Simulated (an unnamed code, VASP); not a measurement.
Ni: VASP beside the unnamed code

The input POSCAR:

```
Ni
1.0
   14.0000000000      0.0000000000      0.0000000000
    0.0000000000     14.4000000000      0.0000000000
    0.0000000000      0.0000000000     14.8000000000
Ni
1
Direct
    0.5000000000      0.5000000000      0.5000000000
```

The input INCAR.step1:

```
SYSTEM = Ni
PREC     = Accurate       ! precision mode
ENCUT    = 450            ! plane-wave cutoff, eV
EDIFF    = 1E-5           ! SCF threshold, eV
ISMEAR   = -1             ! smearing method
SIGMA    = 0.01           ! smearing width, eV
LREAL    = .FALSE.        ! projectors in reciprocal space
LASPH    = .TRUE.         ! aspherical terms in the spheres
NELM     = 300            ! most SCF steps
ALGO     = All            ! electronic algorithm
ISIF     = 2              ! what is computed and relaxed
LWAVE    = .TRUE.         ! write WAVECAR
ISPIN    = 2              ! spin polarisation
MAGMOM   = 2              ! initial moments
LORBIT   = 11             ! projections on sites
LMAXMIX  = 4              ! l up to which the mixer works
NBANDS   = 15             ! bands
GGA      = PE             ! functional
ISYM     = 0            
GGA_COMPAT= .FALSE.      
ISEARCH  = 1
```

INCAR.step2

```
SYSTEM = Ni
PREC     = Accurate       ! precision mode
ENCUT    = 450            ! plane-wave cutoff, eV
EDIFF    = 1E-6           ! SCF threshold, eV
ISMEAR   = -1             ! smearing method
SIGMA    = 0.01           ! smearing width, eV
LREAL    = .FALSE.        ! projectors in reciprocal space
LASPH    = .TRUE.         ! aspherical terms in the spheres
NELM     = 300            ! most SCF steps
ALGO     = All            ! electronic algorithm
ISIF     = 2              ! what is computed and relaxed
LWAVE    = .FALSE.        ! write WAVECAR
LCHARG   = .TRUE.         ! write CHGCAR
ISPIN    = 2              ! spin polarisation
MAGMOM   = 2              ! initial moments
LORBIT   = 11             ! projections on sites
LMAXMIX  = 4              ! l up to which the mixer works
GGA      = PE             ! functional
LHFCALC  = .TRUE.         ! exact exchange
AEXX     = 0.25           ! exact-exchange fraction
PRECFOCK = Normal       
LELF     = .TRUE.         ! ELF
LVHAR    = .TRUE.       
NBANDS   = 15             ! bands
ISTART   = 1            
ISYM     = 0            
GGA_COMPAT= .FALSE.      
ISEARCH  = 1
```

File KPOINTS:

```
Automatic mesh
0
G
  1 1 1
  0 0 0
```

Input for the unnamed code:

```yaml
crystal:
  lattice:
    - [14.0, 0.0, 0.0]
    - [0.0, 14.4, 0.0]
    - [0.0, 0.0, 14.8]
  atoms:
    - { symbol: Ni, position: [0.5, 0.5, 0.5], spin: 2.0 }
  symmetry: { detect: false, time_reversal: true }
hamiltonian:
  xc: pbe0
  pseudopotentials:
    kind: paw
    paw:
      Ni: "pseudopotentials/Ni.paw"
basis:
  ecutwfc: 420
  fft_grid_basis: typed
kpoints:
  mp_grid: { grid: [1, 1, 1], shift: [0, 0, 0] }
magnetization:
  spin_polarized: true
scf:
  occupations: { method: fermi_dirac, width: 0.01 }
```

Alike in both runs: task single point; functional PBE0; k mesh 1 × 1 × 1; occupations fermi-dirac, width 0.01 eV; collinear spin.

|  | VASP | unnamed code |
| --- | --- | --- |
| version | VASP 6.6.1 | unnamed code |
| potentials or method | VASP PAW PBE potentials, release 64 (Ni) | plane waves (420 eV) with PAW, scalar-relativistic |
| plane-wave cutoff (eV) | 450 | 420 |
| valence electrons in the cell | 10 | 18 |

```tsv
	VASP	unnamed code	unnamed code less VASP
gap on the k mesh at the Fermi level (eV)	2.71	2.79	+0.078
net moment per atom (μB)	2.00	2.00	0.000
size of the moment on the site where the two differ most (μB)	1.41	2.00	+0.591
```

Site moments also hang on the region over which each program counts them. VASP's potentials hold 10 valence electrons a cell and the unnamed code's 18, so a difference there can come from the potentials and not from the codes. The unnamed code's warnings: filled levels still moving, stability check not made.

Run times:

|  | VASP | unnamed code |
| --- | --- | --- |
| wall time | not given | 81 s |
| run on | 4 cores (one MPI rank each) | 4 threads |
| processor | Intel Xeon 6975P-C (Granite Rapids) | Arm Neoverse V2 |
| launch command | `mpirun -np 4 vasp_gam > vasp.out` | `dft run input.yaml --threads 4 --pin off --max-ram 10240MiB --backend cpu --events-out ev --progress --plain --runs-dir out` |

Each time is that of a single run on a shared host, so it is rough. A time includes anything else that the run computed. The unnamed code was a development build. These times show the scale of the cost.
